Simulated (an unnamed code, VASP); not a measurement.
## NbP in VASP and in the unnamed code

```
Nb P
1.0
    -1.67492    1.67492    5.74011
     1.67492   -1.67492    5.74011
     1.67492    1.67492   -5.74011
Nb P
2 2
Cartesian
  1.6749 0.0000 2.8687
  0.0000 0.0000 5.7387
  0.0000 1.6749 3.8200
  0.0000 0.0000 0.9500
```

Alike in both runs: functional PBE; k mesh 8 × 8 × 8; occupations fermi-dirac, width 0.05 eV; non-collinear spin, spin-orbit coupling.

|  | VASP | unnamed code |
| --- | --- | --- |
| version | VASP 6.6.1 | unnamed code |
| potentials or method | VASP PAW PBE potentials, release 64 (Nb_sv, P) | unnamed-code PAW |
| plane-wave cutoff (eV) | 520 | 420 |
| valence electrons in the cell | 36 | 36 |
| task | single point | band structure |

The unnamed code gave:

```
pressure (GPa)                     : -1.0
rms of the force components (eV/Å) : 0.011
```

Question: Estimate VASP's values.

Answer: Pressure (GPa): -1.4; rms of the force components (eV/Å): 0.010.

Atom by atom the forces differ by 0.001 eV/Å (rms over components). The functional is the same, so the differences come from potentials, cutoffs and numerics.

Cost of the runs:

- unnamed code: 49 s of wall time on 2 threads of an Intel Xeon Platinum 8488C (Sapphire Rapids), started by `dft run input.yaml --threads 2 --pin off --max-ram 5632MiB --backend cpu --events-out ev --progress --plain --runs-dir out`.

Each run was timed once on a host shared with other jobs, which can slow it. A run may also have computed things that aren't shown. The unnamed code was a development build.
